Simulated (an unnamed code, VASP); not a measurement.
BeS in VASP and in the unnamed code

```
Be S
1.0
     0.00000    2.42000    2.42000
     2.42000    0.00000    2.42000
     2.42000    2.42000    0.00000
Be S
1 1
Direct
  0.00000 0.00000 0.00000
  0.25000 0.25000 0.25000
```

Alike in both runs: task relaxation of cell and atoms; functional LDA; k mesh 8 × 8 × 8; occupations gaussian, width 0.02 eV; no spin polarisation.

```csv
,VASP,unnamed code
version,VASP 6.6.1,unnamed code
potentials or method,"VASP PAW LDA potentials, release 64 (Be, S), cutoff 600 eV","scalar-relativistic, plane waves, PAW"
valence electrons in the cell,8,8
```

VASP gave:

| Property | Result |
| --- | --- |
| gap on the k mesh at the Fermi level, each at its own relaxed structure (eV) | 2.83 |
| relaxed volume (Å³/atom) | 13.80 |
| relaxed cell length with the largest relative difference (Å) | 3.392 |

What did the unnamed code give for the same quantities?

gap on the k mesh at the Fermi level, each at its own relaxed structure (eV): 2.83; relaxed volume (Å³/atom): 13.79; relaxed cell length with the largest relative difference (Å): 3.391.

LDA's correlation is that of Perdew and Zunger in VASP and of Perdew and Wang (1992) in the unnamed code.

How long it took:

- unnamed code: 3.3 s of wall time on 4 threads of an AMD EPYC 7R43 (Zen 3), started by `dft run input.yaml --threads 4 --pin off --max-ram 12288MiB --backend cpu --events-out ev --progress --plain --runs-dir out`.

Each run was timed once on a host shared with other jobs, which can slow it. The unnamed code's time covers its whole relaxation, of 5 steps. The unnamed code was a development build.
